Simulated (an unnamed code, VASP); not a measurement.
**CaO in VASP and in the unnamed code**

The input POSCAR:

```
CaO
1.0
    0.0000000000      2.3975473881      2.3975473881
    2.3975473881      0.0000000000      2.3975473881
    2.3975473881      2.3975473881      0.0000000000
Ca O
1 1
Direct
    0.0000000000      0.0000000000      0.0000000000
    0.5000000000      0.5000000000      0.5000000000
```

INCAR.step1

```
PREC = Accurate
ENCUT = 520
EDIFF = 1E-5
ISMEAR = 0
SIGMA = 0.01
LREAL = False
LASPH = True
NELM = 100
ALGO = Normal
ISIF = 2
LWAVE = True
NBANDS = 15
GGA = PE
```

File INCAR.step2:

```
PREC = Accurate
ENCUT = 520
EDIFF = 1E-7
ISMEAR = 0
SIGMA = 0.01
LREAL = False
LASPH = True
NELM = 100
ALGO = Normal
ISIF = 2
LWAVE = False
LCHARG = True
GGA = PE
LHFCALC = True
AEXX = 0.25
PRECFOCK = Normal
LELF = True
LVHAR = True
NBANDS = 15
ISTART = 1
```

Contents of KPOINTS:

```
regular mesh
0
Gamma
  6 6 6
```

Input for the unnamed code:

```yaml
crystal:
  lattice:
    - [0.0, 2.3975473881, 2.3975473881]
    - [2.3975473881, 0.0, 2.3975473881]
    - [2.3975473881, 2.3975473881, 0.0]
  atoms:
    - { symbol: Ca, position: [0.0, 0.0, 0.0] }
    - { symbol: O, position: [0.5, 0.5, 0.5] }
kpoints:
  mp_grid: { grid: [6, 6, 6] }
  band_path:
    path:
      - [0.0, 0.0, 0.0]
      - [0.5, 0.0, 0.5]
      - [0.625, 0.25, 0.625]
      - [0.375, 0.375, 0.75]
      - [0.5, 0.5, 0.5]
      - [0.5, 0.25, 0.75]
    npoints: 1
hamiltonian:
  xc: pbe0
scf:
  occupations: { method: fixed }
  n_extra_bands: 4
output:
  forces: true
  stress: true
  eigenvalues: true
```

Alike in both runs: task single point; functional PBE0; k mesh 6 × 6 × 6; no spin polarisation.

|  | VASP | unnamed code |
| --- | --- | --- |
| version | VASP 6.6.1 | unnamed code |
| potentials or method | VASP PAW PBE potentials, release 64 (Ca_sv, O) | plane waves, PAW |
| plane-wave cutoff (eV) | 520 | 420 |
| occupations | gaussian, width 0.01 eV | fixed |
| valence electrons in the cell | 16 | 16 |

|  | VASP | unnamed code | unnamed code less VASP |
| --- | --- | --- | --- |
| gap on the k mesh at the Fermi level (eV) | 6.05 | 6.05 | +0.007 |
| pressure (GPa) | 0.8 | 0.1 | -0.68 |

The unnamed code's warnings: stress exchange threshold loose, stress scf threshold loose.

Time and hardware:

|  | VASP | unnamed code |
| --- | --- | --- |
| wall time | not given | 20 s |
| run on | 1 core | 1 thread |
| processor | Intel Xeon Platinum 8259CL (Skylake/Cascade Lake) | Intel Xeon 6975P-C (Granite Rapids) |
| launch command | `mpirun -np 1 vasp_std > vasp.out` | `dft run input.yaml --threads 1 --pin off --max-ram 2304MiB --backend cpu --events-out ev --progress --plain --runs-dir out` |

Each time is that of a single run on a host shared with other jobs, which can slow it. A run may also have computed things that aren't shown. The unnamed code was a development build.
